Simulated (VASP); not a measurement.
Write the native input for VASP 6.6.1 that does the following.

```yaml
Task: single point
Functional: PBE
Potentials_or_basis: VASP PAW PBE potentials, release 64 (Pb_d, S)
Cutoff: 500 eV
k_mesh: 12 × 12 × 12
Occupations: gaussian, width 0.1 eV
Spin: non-collinear spin, zero start, spin-orbit coupling
Starting_moments: "[[0.0, 0.0, 0.0], [0.0, 0.0, 0.0]] μB"
Dipole_correction: no
Further_INCAR_settings: ALGO = Normal; EDIFF = 1e-06; NBANDS = 32
```

The structure of PbS lies in POSCAR:

```
PbS
1.0
    0.0000000000      2.9989715644      2.9989715644
    2.9989715644      0.0000000000      2.9989715644
    2.9989715644      2.9989715644      0.0000000000
Pb S
1 1
Direct
    0.0000000000      0.0000000000      0.0000000000
    0.5000000000      0.5000000000      0.5000000000
```

These files were run (other wordings do the same):

INCAR

```
PREC     = Accurate       # precision mode
ENCUT    = 500            # plane-wave cutoff, eV
EDIFF    = 1E-6           # SCF threshold, eV
ISMEAR   = 0              # smearing method
SIGMA    = 0.1            # smearing width, eV
LREAL    = False          # projectors in reciprocal space
LASPH    = True           # aspherical terms in the spheres
NELM     = 200            # most SCF steps
ALGO     = Normal         # electronic algorithm
ISIF     = 2              # what is computed and relaxed
LWAVE    = False          # write WAVECAR
LCHARG   = True           # write CHGCAR
MAGMOM   = 0 0 0 0 0 0    # initial moments
LORBIT   = 11             # projections on sites
LSORBIT  = True           # spin-orbit coupling
GGA_COMPAT= False        
LORBMOM  = True         
GGA      = PE             # functional
LVHAR    = True         
NBANDS   = 32             # bands
```

KPOINTS

```
regular mesh
0
Gamma
  12 12 12
```

Potentials or basis: VASP PAW PBE potentials, release 64 (Pb_d, S).

Command:

```bash
$ cat potpaw_PBE.64/Pb_d/POTCAR potpaw_PBE.64/S/POTCAR > POTCAR
$ mpirun -np 1 vasp_ncl > vasp.out
```

It gave:

| Property | Result |
| --- | --- |
| Pressure | 0.0 GPa |
| Net moment | 0.00 μB per cell |
| Valence electrons inside the program's atomic spheres | Pb 11.83; S 3.67 |

It took 6.3 min on 1 thread of Oxide Virtual Turin-like Processor (shared host), peak memory 0.36 GiB.
